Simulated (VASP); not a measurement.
# Si12N16O (a cell with a defect): single point with PBE

The system is Si12N16O (a cell with a defect).

```
CELL_PARAMETERS angstrom
7.66339 0.00000 0.00000
-3.83169 6.63669 0.00000
0.00000 0.00000 5.85228
ATOMIC_POSITIONS crystal
Si 0.23687 0.83520 0.38253
Si 0.41948 0.24570 0.12871
Si 0.85249 0.64487 0.09739
Si 0.17279 0.40806 0.37341
Si 0.59078 0.76851 0.37452
Si 0.76219 0.18380 0.12459
Si 0.19547 0.84123 0.89359
Si 0.39964 0.23438 0.62867
Si 0.82230 0.58357 0.61127
Si 0.17122 0.42090 0.87545
Si 0.58417 0.77149 0.87499
Si 0.76751 0.17413 0.62385
N 0.33102 0.66925 0.38354
N 0.67765 0.35536 0.12554
N 0.97237 0.67388 0.36804
N 0.34639 0.98780 0.14328
N 0.64670 0.68942 0.12358
N 0.33190 0.30765 0.37647
N 0.02913 0.33122 0.12673
N 0.70431 0.03143 0.37408
N 0.32775 0.68000 0.87604
N 0.65645 0.32455 0.61320
N 0.96456 0.60459 0.84411
N 0.28875 0.97509 0.63356
N 0.66978 0.70016 0.62535
N 0.33188 0.31080 0.87876
N 0.03024 0.32272 0.62082
N 0.70170 0.03528 0.87415
O 0.01482 0.89556 0.00768
```

- Program: VASP 6.6.1
- Task: single point
- Functional: PBE
- Potentials or basis: VASP PAW PBE potentials, release 64 (Si, N, O)
- Cutoff: 520 eV
- k mesh: 1 × 1 × 1, shifted
- Occupations: fermi-dirac, width 0.01 eV
- Spin: no spin polarisation
- Dipole correction: no
- Charge: -2
- Further INCAR settings: LREAL = Auto; ALGO = Normal; EDIFF = 1e-06; NBANDS = 87; NELECT = 136.0

```yaml
Largest_force: 0.176 eV/Å
```

Forces in eV/Å, atoms in the order of the input:
```
Si  -0.118 -0.123 -0.007
Si  -0.052  0.094 -0.002
Si   0.055 -0.095 -0.022
Si  -0.026  0.009  0.015
Si   0.036 -0.089  0.020
Si   0.106  0.073 -0.052
Si   0.043 -0.171 -0.008
Si  -0.018  0.106 -0.035
Si   0.018 -0.044 -0.012
Si  -0.072 -0.025 -0.008
Si   0.063 -0.050  0.015
Si   0.103  0.093 -0.025
N   -0.013  0.004  0.051
N    0.022  0.030 -0.099
N    0.106  0.106  0.004
N    0.012 -0.046 -0.052
N   -0.013 -0.011  0.038
N    0.017 -0.043 -0.005
N   -0.078 -0.093  0.034
N   -0.014  0.082  0.050
N   -0.085  0.030  0.090
N    0.005  0.028 -0.097
N    0.108  0.088  0.075
N    0.005 -0.107  0.025
N   -0.063  0.037  0.016
N    0.046  0.007 -0.036
N   -0.051 -0.083  0.035
N   -0.053  0.068  0.040
O   -0.089  0.125 -0.050
```

Levels at points of the mesh, in eV from the Fermi level:
| k point | band 64 | band 65 | band 66 | band 67 | band 68 | band 69 | band 70 | band 71 | band 72 | band 73 |
| --- | --- | --- | --- | --- | --- | --- | --- | --- | --- | --- |
| (0.25, 0.25, 0.25) | -1.62 | -1.31 | -1.22 | -0.85 | -0.31 | 3.63 | 4.07 | 4.33 | 4.54 | 4.64 |

Wall time 10 min on 1 thread of Intel Xeon 8259CL, with other jobs on the host, peak memory 0.47 GiB.

Caveat: the cell carries a net charge on a neutralising background, which shifts energy and pressure; the cell is charged against a uniform background, so pressure and absolute levels hang on convention.
